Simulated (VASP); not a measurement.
Crystal: SiRu.

```
CELL_PARAMETERS angstrom
3.12215 0.00000 0.00000
0.00000 3.12215 0.00000
0.00000 0.00000 3.12215
ATOMIC_POSITIONS crystal
Si 0.50000 0.50000 0.50000
Ru 0.00000 0.00000 0.00000
```

This cell differs from its parent crystal: Rh replaced by Ru, lengths x 1.009, strained.

Base run:

```yaml
Program: VASP 6.6.1
Functional: r2SCAN
Potentials_or_basis: VASP PAW PBE potentials, release 64 (Si, Ru_pv)
Cutoff: 550 eV
k_mesh: 14 × 14 × 14
Occupations: gaussian, width 0.1 eV
Spin: no spin polarisation
```

Its results: band gap on the k mesh zero (band 9 reaches 10.74 eV, above the bottom of band 10 at 9.60 eV); pressure -34.9 GPa.

The run is repeated on the same cell with these changes: k mesh from 14 × 14 × 14 to 6 × 6 × 6. What comes out?

Band gap on the k mesh zero (band 9 reaches 10.72 eV, above the bottom of band 10 at 10.24 eV); pressure -33.9 GPa.

Caveats: the PAW data sets were made with another functional, which shifts forces and pressure a little.

Cost: of two timed runs behind this (r2SCAN single point; inputs of 2 atoms), the shorter took 10 s of wall time and the longer 41 s, on one MPI rank of Intel Xeon 6975P-C (Granite Rapids). Launch command: `mpirun -np 1 vasp_std > vasp.out`. The hosts were shared with other jobs, which can slow a run.
